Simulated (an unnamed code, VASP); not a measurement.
**SnSO in VASP and in the unnamed code**

Contents of INCAR:

```
SYSTEM = SnSO
ALGO     = Normal         ! electronic algorithm
DIPOL    = 0.5 0.5 0.309
EDIFF    = 1E-7           ! SCF threshold, eV
ENCUT    = 520            ! plane-wave cutoff, eV
GGA      = PE             ! functional
IDIPOL   = 3            
ISIF     = 2              ! what is computed and relaxed
ISMEAR   = -1             ! smearing method
LASPH    = .TRUE.         ! aspherical terms in the spheres
LCHARG   = .FALSE.        ! write CHGCAR
LDIPOL   = .TRUE.       
LREAL    = .FALSE.        ! projectors in reciprocal space
LWAVE    = .FALSE.        ! write WAVECAR
NBANDS   = 20             ! bands
NELM     = 60             ! most SCF steps
PREC     = Accurate       ! precision mode
SIGMA    = 0.02           ! smearing width, eV
```

KPOINTS

```
k-points
0
G
  12 12 1
  0 0 0
```

File POSCAR:

```
SnSO
1.0
    3.3415880801      0.0000000000      0.0000000000
   -1.6707940400      2.8939001663      0.0000000000
    0.0000000000      0.0000000000     29.1107887816
Sn O S
1 1 1
Direct
    0.0000000000      0.0000000000      0.3159691624
    0.3333333333      0.6666666667      0.3489072355
    0.6666666667      0.3333333333      0.2626147877
```

Input for the unnamed code:

```yaml
crystal:
  lattice:
    - [3.3415880801, 0.0, 0.0]
    - [-1.67079404, 2.8939001663, 0.0]
    - [0.0, 0.0, 29.1107887816]
  atoms:
    - { symbol: Sn, position: [0.0, 0.0, 0.3159691624] }
    - { symbol: O, position: [0.3333333333, 0.6666666667, 0.3489072355] }
    - { symbol: S, position: [0.6666666667, 0.3333333333, 0.2626147877] }
  periodic: [true, true, false]
kpoints:
  mp_grid: { grid: [12, 12, 1] }
  band_path:
    path: [[0.0, 0.0, 0.0], [0.5, 0.0, 0.0], [0.3333333333, 0.3333333333, 0.0]]
    npoints: 1
hamiltonian:
  xc: pbe
scf:
  occupations: { method: fermi_dirac, width: 0.02 }
  n_extra_bands: 4
output:
  forces: true
  stress: true
  eigenvalues: true
  write_density: true
  write_potential: true
  elf: true
  volumetric_format: npy
```

Change from the starting cell: hydrostatic strain -2.5%.

Alike in both runs: task single point; functional PBE; k mesh 12 × 12 × 1; occupations fermi-dirac, width 0.02 eV; no spin polarisation.

```csv
,VASP,unnamed code
version,VASP 6.6.1,unnamed code
potentials or method,"VASP PAW PBE potentials, release 64 (Sn_d, O, S)","plane waves, PAW"
plane-wave cutoff (eV),520,420
valence electrons in the cell,26,26
```

|  | VASP | unnamed code | unnamed code less VASP |
| --- | --- | --- | --- |
| rms of the force components (eV/Å) | 0.212 | 0.201 | -0.0110 |

Atom by atom the forces differ by 0.034 eV/Å (rms over components). The unnamed code's warnings: xc potential rough in thin density.

Cost of the runs:

|  | VASP | unnamed code |
| --- | --- | --- |
| wall time | not given | 4.3 s |
| run on | 1 core | 4 threads |
| processor | Intel Xeon 6975P-C (Granite Rapids) | Arm Neoverse V2 |
| launch command | `mpirun -np 1 vasp_std > vasp.out` | `dft run input.yaml --threads 4 --pin off --max-ram 5529MiB --backend cpu --events-out ev --progress --plain --runs-dir out` |

Each run was timed once on a shared host, so it is rough. A time includes anything else that the run computed. The unnamed code was a development build. These times show the scale of the cost.
